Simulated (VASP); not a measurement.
# Pb: electric field gradients with LDA

Crystal: Pb.

```
Pb
1.0
     0.00000    3.52780    3.52780
     3.52780    0.00000    3.52780
     3.52780    3.52780    0.00000
Pb
2
Direct
  0.00000 0.00000 0.00000
  0.25000 0.25000 0.25000
```

This isn't the form of Pb at room conditions, which is fcc.

```yaml
Program: VASP 6.6.1
Task: electric field gradients
Functional: LDA
Potentials_or_basis: VASP PAW LDA potentials, release 64 (Pb_d)
Cutoff: 400 eV
k_mesh: 9 × 9 × 9
Occupations: fermi-dirac, width 0.05 eV
Spin: no spin polarisation
Dipole_correction: no
Further_INCAR_settings: ALGO = Normal; EDIFF = 1e-08; NBANDS = 21
```

* Pressure: -2.7 GPa
* Band gap on the k mesh: zero (bands 14 and 15 overlap by 1.01 eV)
* Largest electric field gradient by atom: under 0.05 V/Å² on every atom

Levels at points of the mesh, in eV from the Fermi level:
| k point | band 12 | band 13 | band 14 | band 15 | band 16 | band 17 |
| --- | --- | --- | --- | --- | --- | --- |
| (0.00, 0.00, 0.00) | -4.39 | 0.33 | 0.33 | 0.33 | 2.30 | 2.30 |

Wall time 35 s on 1 thread of Intel Xeon 8481C, with other jobs on the host, peak memory 0.18 GiB.

Caveat: spin-orbit coupling is left out, which moves the levels of the heavy elements.
